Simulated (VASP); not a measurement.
Wanted: the native input for a VASP 6.6.1 run.

```
Task                   : single point
Functional             : r2SCAN
Potentials or basis    : VASP PAW PBE potentials, release 64 (Ga_d, P)
Cutoff                 : 520 eV
k mesh                 : 8 × 8 × 8
Occupations            : gaussian, width 0.05 eV
Spin                   : no spin polarisation
Dipole correction      : no
Further INCAR settings : ALGO = Normal; EDIFF = 1e-07; NBANDS = 16
```

The system is GaP.

```
Ga P
1.0
     0.00000    2.86151    2.58899
     2.86151    0.00000    2.58899
     2.86151    2.86151    0.00000
Ga P
1 1
Direct
  0.00000 0.00000 0.00000
  0.75000 0.75000 0.75000
```

This cell differs from its parent crystal: strain +0.050 along x and y, -0.050 along z.

One way to write it, as run:

POSCAR

```
GaP
1.0
    0.0000000000      2.8615125000      2.5889875000
    2.8615125000      0.0000000000      2.5889875000
    2.8615125000      2.8615125000      0.0000000000
Ga P
1 1
Direct
    0.0000000000      0.0000000000      0.0000000000
    0.7500000000      0.7500000000      0.7500000000
```

INCAR.step1

```
SYSTEM = GaP
PREC = Accurate ; ENCUT = 520
ISMEAR = 0 ; SIGMA = 0.05
LREAL = .FALSE. ; LASPH = .TRUE.
NELM = 60 ; NBANDS = 16
GGA = PE ; ALGO = Normal
EDIFF = 1E-4 ; LWAVE = .TRUE.
LCHARG = .FALSE.
```

INCAR.step2

```
SYSTEM = GaP
PREC = Accurate ; ENCUT = 520
EDIFF = 1E-7 ; ISMEAR = 0
SIGMA = 0.05 ; LREAL = .FALSE.
LASPH = .TRUE. ; NELM = 60
ALGO = Normal ; ISIF = 2
LWAVE = .FALSE. ; LCHARG = .FALSE.
METAGGA = R2SCAN ; LMIXTAU = .TRUE.
NBANDS = 16 ; ISTART = 1
```

KPOINTS

```
Automatic mesh
0
G
  8 8 8
  0 0 0
```

Potentials or basis: VASP PAW PBE potentials, release 64 (Ga_d, P).

Command:

```console
$ cat potpaw_PBE.64/Ga_d/POTCAR potpaw_PBE.64/P/POTCAR > POTCAR
$ cp INCAR.step1 INCAR
$ mpirun -np 1 vasp_std > vasp.out
$ cp INCAR.step2 INCAR
$ mpirun -np 1 vasp_std > vasp.out
```

Results of the run:

| Quantity | Value |
| --- | --- |
| Pressure | -3.9 GPa |
| Band gap on the k mesh | 1.03 eV (least direct gap 1.55 eV) |

Caveat: the cell differs from its parent crystal (strain +0.050 along x and y, -0.050 along z); the stress differs along the axes, from -6 to 1 GPa; the PAW data sets were made with another functional, which shifts forces and pressure a little.

It took 2.1 min on 1 thread of Intel(R) Xeon(R) Platinum 8488C (Sapphire Rapids), with other jobs on the host, peak memory 0.19 GiB.
